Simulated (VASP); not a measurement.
Input of a VASP 6.6.1 run:

The input INCAR:

```
PREC = Accurate ; ENCUT = 600
EDIFF = 1E-6 ; ISMEAR = 0
SIGMA = 0.02 ; LREAL = F
LASPH = T ; NELM = 120
ALGO = Normal ; ISIF = 2
LWAVE = F ; LCHARG = T
GGA = PE ; LELF = T
LVHAR = T ; NBANDS = 60
GGA_COMPAT = F
```

File KPOINTS:

```
regular mesh
0
Gamma
  6 6 6
```

File POSCAR:

```
ZrO2
1.0
    5.1400000000      0.0000000000      0.0000000000
    0.0000000000      5.2000000000      0.0000000000
   -0.8565003000      0.0000000000      5.2303353000
Zr O
4 8
Direct
    0.2754000000      0.0395000000      0.2083000000
    0.7246000000      0.5395000000      0.2917000000
    0.7246000000      0.9605000000      0.7917000000
    0.2754000000      0.4605000000      0.7083000000
    0.0700000000      0.3317000000      0.3447000000
    0.9300000000      0.8317000000      0.1553000000
    0.9300000000      0.6683000000      0.6553000000
    0.0700000000      0.1683000000      0.8447000000
    0.4496000000      0.7569000000      0.4792000000
    0.5504000000      0.2569000000      0.0208000000
    0.5504000000      0.2431000000      0.5208000000
    0.4496000000      0.7431000000      0.9792000000
```

Potentials or basis: VASP PAW PBE potentials, release 64 (Zr_sv, O).

Run with:

```console
$ cat potpaw_PBE.64/Zr_sv/POTCAR potpaw_PBE.64/O/POTCAR > POTCAR
$ mpirun -np 1 vasp_std > vasp.out
```

**Question.** Estimate the pressure.

**Answer.** 6.8 GPa.

**Question.** Predict the largest force.

**Answer.** 0.287 eV/Å.

**Question.** Predict the band gap on the k mesh.

**Answer.** 3.72 eV (least direct gap 3.79 eV).

Forces in eV/Å, atoms in the order of the input:
```
Zr   0.220  0.073  0.170
Zr  -0.220  0.073 -0.170
Zr  -0.220 -0.073 -0.170
Zr   0.220 -0.073  0.170
O   -0.121  0.062 -0.072
O    0.121  0.062  0.072
O    0.121 -0.062  0.072
O   -0.121 -0.062 -0.072
O   -0.085  0.032 -0.008
O    0.085  0.032  0.008
O    0.085 -0.032  0.008
O   -0.085 -0.032 -0.008
```

Caveat: the cell stands under pressure. A k mesh can miss the band edges.

The PBE single point behind this (12 atoms in its input) took 26 min on one MPI rank of Intel Xeon 8259CL. The host was shared with other jobs, which can slow a run.
